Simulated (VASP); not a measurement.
# SnSe (Fm-3m) in VASP: a series of runs

Aim: see how the results for SnSe move with the level of theory and the settings. Levels: PBE-based screened hybrid with 40 % exact exchange, PBE-based screened hybrid with 50 % exact exchange, PBE-based screened hybrid with 25 % exact exchange. Tasks: single point.

Everything below comes from runs of VASP 6.6.1. Logs are shortened: lines on timing, memory, paths and dates and some standing lists are left out, and cuts for length are marked.

**1. The cell of the first run**

It takes space group Fm-3m (No. 225, cubic). Conventional cell: a = 6.020 Å, b = 6.020 Å, c = 6.020 Å, α = 90.00°, β = 90.00°, γ = 90.00°. Within 4.0 Å of Sn (site symmetry m-3m) lie 6 Se at 3.01 Å. Within 4.0 Å of Se (site symmetry m-3m) lie 6 Sn at 3.01 Å.

**2. Single point, PBE-based screened hybrid with 40 % exact exchange**

POSCAR

```
SnSe
1.0
    0.0000000000      3.0100000000      3.0100000000
    3.0100000000      0.0000000000      3.0100000000
    3.0100000000      3.0100000000      0.0000000000
Sn Se
1 1
Direct
    0.0000000000      0.0000000000      0.0000000000
    0.5000000000      0.5000000000      0.5000000000
```

INCAR.step1

```
  PREC = Accurate
  ENCUT = 520
  EDIFF = 1E-5
  ISMEAR = -1
  SIGMA = 0.05
  LREAL = F
  LASPH = T
  NELM = 80
  ALGO = Normal
  ISIF = 2
  LWAVE = T
  GGA = PE
  NBANDS = 17
```

INCAR.step2

```
  PREC = Accurate
  ENCUT = 520
  EDIFF = 1E-6
  ISMEAR = -1
  SIGMA = 0.05
  LREAL = F
  LASPH = T
  NELM = 80
  ALGO = Normal
  ISIF = 2
  LWAVE = F
  LCHARG = T
  GGA = PE
  LHFCALC = T
  AEXX = 0.4
  HFSCREEN = 0.2
  PRECFOCK = Normal
  LELF = T
  LVHAR = T
  ISTART = 1
  NBANDS = 17
```

KPOINTS

```
Automatic mesh
0
Gamma
  4 4 4
```

Potentials or basis: VASP PAW PBE potentials, release 64 (Sn_d, Se).

The run is started by

```bash
$ cat potpaw_PBE.64/Sn_d/POTCAR potpaw_PBE.64/Se/POTCAR > POTCAR
$ cp INCAR.step1 INCAR
$ mpirun -np 1 vasp_std > vasp.out
$ cp INCAR.step2 INCAR
$ mpirun -np 1 vasp_std > vasp.out
```

OUTCAR:

```text
PREC = Accurate
   ENCUT = 520
   EDIFF = 1E-6
   ISMEAR = -1
   LREAL = F
   LASPH = T
   NELM = 80
   ISIF = 2
   GGA = PE
   LHFCALC = T
   AEXX = 0.4
   HFSCREEN = 0.2
   PRECFOCK = Normal
   ISTART = 1

 ion  position               nearest neighbor table
   1  0.000  0.000  0.000-   2 3.01   2 3.01   2 3.01   2 3.01   2 3.01   2 3.01
   2  0.500  0.500  0.500-   1 3.01   1 3.01   1 3.01   1 3.01   1 3.01   1 3.01

  LATTYP: Found a face centered cubic cell.
 ALAT       =     6.0200000000

  Lattice vectors:

 A1 = (   0.0000000000,   3.0100000000,   3.0100000000)
 A2 = (   3.0100000000,   0.0000000000,   3.0100000000)
 A3 = (   3.0100000000,   3.0100000000,   0.0000000000)

Analysis of symmetry for initial positions (statically):
=====================================================================
 Subroutine PRICEL returns:
 Original cell was already a primitive cell.

 Routine SETGRP: Setting up the symmetry group for a
 face centered cubic supercell.

 Subroutine GETGRP returns: Found 48 space group operations
 (whereof 48 operations were pure point group operations)
 out of a pool of 48 trial point group operations.

The static configuration has the point symmetry O_h .

Analysis of symmetry for dynamics (positions and initial velocities):
=====================================================================
 Subroutine PRICEL returns:
 Original cell was already a primitive cell.

 Routine SETGRP: Setting up the symmetry group for a
 face centered cubic supercell.

 Subroutine GETGRP returns: Found 48 space group operations
 (whereof 48 operations were pure point group operations)
 out of a pool of 48 trial point group operations.

The dynamic configuration has the point symmetry O_h .

 Subroutine INISYM returns: Found 48 space group operations
 (whereof 48 operations are pure point group operations),
 and found     1 'primitive' translations

----------------------------------------------------------------------------------------

                                     Primitive cell
[... 72 lines left out ...]
   ENCUT  =  520.0 eV  38.22 Ry    6.18 a.u.   7.91  7.91  7.91*2*pi/ulx,y,z
   NELM   =     80;   NELMIN=  2; NELMDL=  0     # of ELM steps
   EDIFF  = 0.1E-05   stopping-criterion for ELM
   LREAL  =      F    real-space projection
   EDIFFG = 0.1E-04   stopping-criterion for IOM
   NSW    =      0    number of steps for IOM
   IBRION =     -1    ionic relax: 0-MD 1-quasi-New 2-CG
   NFREE  =      0    steps in history (QN), initial steepest desc. (CG)
   ISIF   =      2    stress and relaxation
   ISYM   =      3    0-nonsym 1-usesym 2-fastsym
   POTIM  = 0.5000    time-step for ionic-motion
   TEBEG  =    0.0;   TEEND  =   0.0 temperature during run
   PSTRESS=    0.0 pullay stress
   NELECT =      20.0000    total number of electrons
   NUPDOWN=      -1.0000    fix difference up-down
   EMIN   =  10.00;   EMAX   =-10.00  energy-range for DOS
   EFERMI =   0.00;   METHOD = LEGACY
   ISMEAR =    -1;   SIGMA  =   0.05  broadening in eV -4-tet -1-fermi 0-gaus
   EFERMI_NEDOS =   21; number of points for ismear=-14 and -15
   IALGO  =     38    algorithm
   IMIX   =      1    mixing-type and parameters
     AMIX     =   0.40;   BMIX     =  1.00
     AMIX_MAG =   1.60;   BMIX_MAG =  1.00
  volume/ion in A,a.u.               =      27.27       184.03
  Fermi-wavevector in a.u.,A,eV,Ry     =   1.171768  2.214321 18.681350  1.373040
  Thomas-Fermi vector in A             =   2.308207
   LORBIT       =      0    0 simple, 1 ext, 2 COOP (PROOUT), +10 PAW based schemes
   GGA     = PE    functional components
   LHFCALC =     T    Hartree Fock is set to
   PRECFOCK=normal    Normal, Fast or Accurate (Low or Medium for compatibility)
   ENCUT4O =  -1.0   cutoff for four orbital integrals eV
   NKREDX  =     1    reduce k-point grid by
   NKREDY  =     1    reduce k-point grid by
   NKREDZ  =     1    reduce k-point grid by
   AEXX    =    0.4000 exact exchange contribution
   HFSCREEN=    0.2000 screening length (either q_TF or 0.3 A-1)
   HFSCREENC=   0.2000 screening length for correlation (either q_TF or 0.3 A-1)
   ENCUTFOCK=  -1.0 apply spherical cutoff to Coloumb kernel
   IVDW    =     0    specifies the selected vdW correction
   LEPSILON=     F    determine dielectric tensor
   LRPA    =     F    only Hartree local field effects (RPA)
 non-spin polarized calculation
  energy-cutoff  :      520.00
  volume of cell :       54.54
 maximum number of plane-waves:      1480
  NGX = 24; NGY = 24; NGZ = 24

 number of electron      20.0000005 magnetization

 Free energy of the ion-electron system (eV)
  ---------------------------------------------------
  ext. energy  EPLUGINS =         0.00000000
  ---------------------------------------------------
  free energy    TOTEN  =       -10.80246557 eV

  energy without entropy =      -10.80125832  energy(sigma->0) =      -10.80186195

 E-fermi :   5.8429     XC(G=0):  -7.0309

 val. band max:        5.6472991206   @ k =   0.5000   0.0000   0.0000
 cond. band min:       6.0384072325   @ k =   0.5000   0.0000   0.0000
 fundamental gap:      0.3911081119
 Fermi energy:         5.8428531766

 k-point     1 :       0.0000    0.0000    0.0000
  band No.  band energies     occupation
      1     -20.0649      2.00000
      2     -20.0649      2.00000
      3     -20.0541      2.00000
      4     -20.0541      2.00000
      5     -20.0541      2.00000
      6     -11.1634      2.00000
[... 137 lines left out ...]
      4     -20.0489      2.00000
      5     -20.0365      2.00000
      6      -9.6888      2.00000
[... 9 lines left out ...]
     16      17.9328      0.00000
     17      19.4896      0.00000

------------------------ aborting loop because EDIFF is reached ----------------------------------------

  FORCE on cell =-STRESS in cart. coord.  units (eV):
  Direction    XX          YY          ZZ          XY          YZ          ZX
  --------------------------------------------------------------------------------------
  -------------------------------------------------------------------------------------
  Total       -0.9008364     -0.9008364     -0.9008364      0.0000000      0.0000000      0.0000000
  in kB      -26.4622651    -26.4622651    -26.4622651      0.0000000      0.0000000      0.0000000
  external PRESSURE =     -26.4622651 kB  Pullay stress =       0.0000000 kB

 VOLUME and BASIS-vectors are now :
 -----------------------------------------------------------------------------
  energy-cutoff  :      520.00
  volume of cell :       54.54
      direct lattice vectors                 reciprocal lattice vectors
     0.000000000  3.010000000  3.010000000    -0.166112957  0.166112957  0.166112957
     3.010000000  0.000000000  3.010000000     0.166112957 -0.166112957  0.166112957
     3.010000000  3.010000000  0.000000000     0.166112957  0.166112957 -0.166112957

 POSITION                                       TOTAL-FORCE (eV/Angst)
 -----------------------------------------------------------------------------------
      0.00000      0.00000      0.00000        -0.000000     -0.000000     -0.000000
      3.01000      3.01000      3.01000         0.000000      0.000000      0.000000
 -----------------------------------------------------------------------------------
    total drift:                                0.000000      0.000001     -0.000001

  FREE ENERGIE OF THE ION-ELECTRON SYSTEM (eV)
  ---------------------------------------------------
  free  energy   TOTEN  =       -10.8024655726 eV

  energy  without entropy=      -10.8012583249  energy(sigma->0) =      -10.80186195
```

OUTCAR.step1:

```text
PREC = Accurate
   ENCUT = 520
   EDIFF = 1E-5
   ISMEAR = -1
   LREAL = F
[... 362 lines left out ...]
      0.00000      0.00000      0.00000        -0.000000     -0.000000      0.000000
      3.01000      3.01000      3.01000         0.000000      0.000000     -0.000000
 -----------------------------------------------------------------------------------
    total drift:                                0.000000     -0.000000     -0.000000

  FREE ENERGIE OF THE ION-ELECTRON SYSTEM (eV)
  ---------------------------------------------------
  free  energy   TOTEN  =        -8.2659975113 eV

  energy  without entropy=       -8.2657110679  energy(sigma->0) =       -8.26585429
```

Wall time 4.8 min (1 thread of Intel Xeon 6975P-C (Granite Rapids), shared host); peak memory 0.28 GiB.

Results:

| Item | Value |
| --- | --- |
| Free energy | -10.8025 eV |
| Pressure | -2.6 GPa |
| Band gap on the k mesh | 0.39 eV |

Caveat: the k points lie up to 0.45 Å⁻¹ apart; the PAW data sets were made with another functional, which shifts forces and pressure a little; spin-orbit coupling is left out, which moves the levels of the heavy elements. A k mesh can miss the band edges.

**3. Single point, PBE-based screened hybrid with 50 % exact exchange**

POSCAR is that of step 2.

INCAR.step1

```
ALGO = Normal ; EDIFF = 1E-5
ENCUT = 520 ; GGA = PE
ISIF = 2 ; ISMEAR = -1
LASPH = T ; LCHARG = F
LREAL = F ; LWAVE = T
NBANDS = 17 ; NELM = 60
PREC = Accurate ; SIGMA = 0.05
```

INCAR.step2

```
AEXX = 0.5 ; ALGO = Normal
EDIFF = 1E-6 ; ENCUT = 520
GGA = PE ; HFSCREEN = 0.2
ISIF = 2 ; ISMEAR = -1
ISTART = 1 ; LASPH = T
LCHARG = F ; LHFCALC = T
LREAL = F ; LWAVE = F
NBANDS = 17 ; NELM = 60
PREC = Accurate ; PRECFOCK = Normal
SIGMA = 0.05
```

KPOINTS

```
k-points
0
Gamma
  4 4 4
```

Potentials or basis: VASP PAW PBE potentials, release 64 (Sn_d, Se).

The run is started by

```bash
$ cat potpaw_PBE.64/Sn_d/POTCAR potpaw_PBE.64/Se/POTCAR > POTCAR
$ cp INCAR.step1 INCAR
$ mpirun -np 1 vasp_std > vasp.out
$ cp INCAR.step2 INCAR
$ mpirun -np 1 vasp_std > vasp.out
```

OUTCAR:

```text
AEXX = 0.5
   EDIFF = 1E-6
   ENCUT = 520
   GGA = PE
   HFSCREEN = 0.2
   ISIF = 2
   ISMEAR = -1
   ISTART = 1
   LASPH = T
   LHFCALC = T
   LREAL = F
   NELM = 60
   PREC = Accurate
   PRECFOCK = Normal

 ion  position               nearest neighbor table
   1  0.000  0.000  0.000-   2 3.01   2 3.01   2 3.01   2 3.01   2 3.01   2 3.01
   2  0.500  0.500  0.500-   1 3.01   1 3.01   1 3.01   1 3.01   1 3.01   1 3.01

  LATTYP: Found a face centered cubic cell.
 ALAT       =     6.0200000000

  Lattice vectors:

 A1 = (   0.0000000000,   3.0100000000,   3.0100000000)
 A2 = (   3.0100000000,   0.0000000000,   3.0100000000)
 A3 = (   3.0100000000,   3.0100000000,   0.0000000000)

Analysis of symmetry for initial positions (statically):
=====================================================================
 Subroutine PRICEL returns:
 Original cell was already a primitive cell.

 Routine SETGRP: Setting up the symmetry group for a
 face centered cubic supercell.

 Subroutine GETGRP returns: Found 48 space group operations
 (whereof 48 operations were pure point group operations)
 out of a pool of 48 trial point group operations.

The static configuration has the point symmetry O_h .

Analysis of symmetry for dynamics (positions and initial velocities):
=====================================================================
 Subroutine PRICEL returns:
 Original cell was already a primitive cell.

 Routine SETGRP: Setting up the symmetry group for a
 face centered cubic supercell.

 Subroutine GETGRP returns: Found 48 space group operations
 (whereof 48 operations were pure point group operations)
 out of a pool of 48 trial point group operations.

The dynamic configuration has the point symmetry O_h .

 Subroutine INISYM returns: Found 48 space group operations
[... 102 lines left out ...]
  Fermi-wavevector in a.u.,A,eV,Ry     =   1.171768  2.214321 18.681350  1.373040
  Thomas-Fermi vector in A             =   2.308207
   LORBIT       =      0    0 simple, 1 ext, 2 COOP (PROOUT), +10 PAW based schemes
   GGA     = PE    functional components
   LHFCALC =     T    Hartree Fock is set to
   PRECFOCK=normal    Normal, Fast or Accurate (Low or Medium for compatibility)
   ENCUT4O =  -1.0   cutoff for four orbital integrals eV
   NKREDX  =     1    reduce k-point grid by
   NKREDY  =     1    reduce k-point grid by
   NKREDZ  =     1    reduce k-point grid by
   AEXX    =    0.5000 exact exchange contribution
   HFSCREEN=    0.2000 screening length (either q_TF or 0.3 A-1)
   HFSCREENC=   0.2000 screening length for correlation (either q_TF or 0.3 A-1)
   ENCUTFOCK=  -1.0 apply spherical cutoff to Coloumb kernel
   IVDW    =     0    specifies the selected vdW correction
   LEPSILON=     F    determine dielectric tensor
   LRPA    =     F    only Hartree local field effects (RPA)
 non-spin polarized calculation
  energy-cutoff  :      520.00
  volume of cell :       54.54
 maximum number of plane-waves:      1480
  NGX = 24; NGY = 24; NGZ = 24

 number of electron      20.0000005 magnetization

 Free energy of the ion-electron system (eV)
  ---------------------------------------------------
  ext. energy  EPLUGINS =         0.00000000
  ---------------------------------------------------
  free energy    TOTEN  =       -11.47944165 eV

  energy without entropy =      -11.47731739  energy(sigma->0) =      -11.47837952

 E-fermi :   5.8490     XC(G=0):  -6.3803

 val. band max:        5.6908812620   @ k =   0.5000   0.0000   0.0000
 cond. band min:       6.0070584859   @ k =   0.5000   0.0000   0.0000
 fundamental gap:      0.3161772238
 Fermi energy:         5.8489698742

 k-point     1 :       0.0000    0.0000    0.0000
  band No.  band energies     occupation
      1     -21.0656      2.00000
      2     -21.0656      2.00000
      3     -21.0518      2.00000
      4     -21.0518      2.00000
      5     -21.0518      2.00000
      6     -11.8674      2.00000
[... 137 lines left out ...]
      4     -21.0467      2.00000
      5     -21.0342      2.00000
      6     -10.3311      2.00000
[... 9 lines left out ...]
     16      18.2124      0.00000
     17      19.7819      0.00000

------------------------ aborting loop because EDIFF is reached ----------------------------------------

  FORCE on cell =-STRESS in cart. coord.  units (eV):
  Direction    XX          YY          ZZ          XY          YZ          ZX
  --------------------------------------------------------------------------------------
  -------------------------------------------------------------------------------------
  Total       -1.0514495     -1.0514495     -1.0514495      0.0000000     -0.0000000      0.0000000
  in kB      -30.8865571    -30.8865571    -30.8865571      0.0000000     -0.0000000      0.0000000
  external PRESSURE =     -30.8865571 kB  Pullay stress =       0.0000000 kB

 VOLUME and BASIS-vectors are now :
 -----------------------------------------------------------------------------
  energy-cutoff  :      520.00
  volume of cell :       54.54
      direct lattice vectors                 reciprocal lattice vectors
     0.000000000  3.010000000  3.010000000    -0.166112957  0.166112957  0.166112957
     3.010000000  0.000000000  3.010000000     0.166112957 -0.166112957  0.166112957
     3.010000000  3.010000000  0.000000000     0.166112957  0.166112957 -0.166112957

 POSITION                                       TOTAL-FORCE (eV/Angst)
 -----------------------------------------------------------------------------------
      0.00000      0.00000      0.00000         0.000000     -0.000000      0.000000
      3.01000      3.01000      3.01000        -0.000000      0.000000      0.000000
 -----------------------------------------------------------------------------------
    total drift:                                0.000002      0.000003      0.000002

  FREE ENERGIE OF THE ION-ELECTRON SYSTEM (eV)
  ---------------------------------------------------
  free  energy   TOTEN  =       -11.4794416528 eV

  energy  without entropy=      -11.4773173913  energy(sigma->0) =      -11.47837952
```

It took 5.2 min on 1 thread of Intel Xeon 6975P-C (Granite Rapids), shared host; peak memory 0.29 GiB.

Results:

```yaml
Free_energy: -11.4794 eV
Pressure: -3.1 GPa
Band_gap_on_the_k_mesh: 0.32 eV
```

Levels at points of the mesh, in eV from the valence-band top:
```csv
k point,band 7,band 8,band 9,band 10,band 11,band 12,band 13,band 14
"(0.00, 0.00, 0.00)",-6.28,-3.56,-3.56,-3.56,5.25,5.25,5.25,6.47
"(0.50, 0.00, 0.00)",-10.43,-3.32,-3.32,0.00,0.32,1.51,1.51,9.14
"(0.50, 0.50, 0.00)",-7.59,-7.50,-5.27,-5.27,3.25,6.44,6.44,7.11
```

Caveat: the k points lie up to 0.45 Å⁻¹ apart; the PAW data sets were made with another functional, which shifts forces and pressure a little; spin-orbit coupling is left out, which moves the levels of the heavy elements.

**4. Single point, PBE-based screened hybrid with 25 % exact exchange**

POSCAR is that of step 3.

INCAR.step1

```
SYSTEM = SnSe
PREC = Accurate
ENCUT = 520
EDIFF = 1E-5
ISMEAR = -1
SIGMA = 0.05
LREAL = .FALSE.
LASPH = .TRUE.
NELM = 100
ALGO = Normal
ISIF = 2
LWAVE = .TRUE.
LCHARG = .FALSE.
GGA = PE
NBANDS = 17
```

INCAR.step2

```
SYSTEM = SnSe
PREC = Accurate
ENCUT = 520
EDIFF = 1E-6
ISMEAR = -1
SIGMA = 0.05
LREAL = .FALSE.
LASPH = .TRUE.
NELM = 100
ALGO = Normal
ISIF = 2
LWAVE = .FALSE.
LCHARG = .FALSE.
GGA = PE
LHFCALC = .TRUE.
AEXX = 0.25
HFSCREEN = 0.1
PRECFOCK = Normal
ISTART = 1
NBANDS = 17
```

KPOINTS

```
Automatic mesh
0
G
  4 4 4
  0 0 0
```

The run is started by

```bash
$ cat potpaw_PBE.64/Sn_d/POTCAR potpaw_PBE.64/Se/POTCAR > POTCAR
$ cp INCAR.step1 INCAR
$ mpirun -np 1 vasp_std > vasp.out
$ cp INCAR.step2 INCAR
$ mpirun -np 1 vasp_std > vasp.out
```

It took 4.3 min on 1 thread of Intel Xeon 6975P-C (Granite Rapids), shared host; peak memory 0.28 GiB.

It converged, with:

```
Free energy            : -10.2829 eV
Pressure               : -2.2 GPa
Band gap on the k mesh : 0.65 eV
```

Levels at points of the mesh, in eV from the valence-band top:
```
           k point  band 8  band 9  band 10  band 11  band 12  band 13
(0.00, 0.00, 0.00)   -2.93   -2.93    -2.93     5.07     5.07     5.07
(0.50, 0.00, 0.00)   -2.67   -2.67     0.00     0.65     1.62     1.62
(0.50, 0.50, 0.00)   -6.59   -4.53    -4.53     3.38     6.19     6.19
```

Caveat: the k points lie up to 0.45 Å⁻¹ apart; the PAW data sets were made with another functional, which shifts forces and pressure a little; spin-orbit coupling is left out, which moves the levels of the heavy elements. A k mesh can miss the band edges.

(Continued in part 2 of 2.)
